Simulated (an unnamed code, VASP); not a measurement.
# Mn: VASP beside the unnamed code

```
CELL_PARAMETERS angstrom
-1.55323 1.55323 1.55323
1.55323 -1.55323 1.55323
1.55323 1.55323 -1.55323
ATOMIC_POSITIONS crystal
Mn 0.00000 0.00000 0.00000
```

Change from the starting cell: volume scaled by 1.025, PAW files.

Alike in both runs: task electric field gradients; functional PBE; k mesh 19 × 19 × 19; occupations fermi-dirac, width 0.03 eV; collinear spin.

|  | VASP | unnamed code |
| --- | --- | --- |
| version | VASP 6.6.1 | unnamed code |
| potentials or method | VASP PAW PBE potentials, release 64 (Mn_pv) | PAW with the unnamed code's default frozen-core files, scalar-relativistic |
| plane-wave cutoff (eV) | 520 | 420 |
| valence electrons in the cell | 13 | 15 |

```tsv
	VASP	unnamed code	unnamed code less VASP
pressure (GPa)	-3.3	-4.2	-0.96
net moment per atom (μB)	3.49	3.45	-0.042
size of the moment on the site where the two differ most (μB)	3.39	3.36	-0.030
```

Site moments also hang on the region over which each program counts them. VASP's potentials hold 13 valence electrons a cell and the unnamed code's 15, so a difference there can come from the potentials and not from the codes.
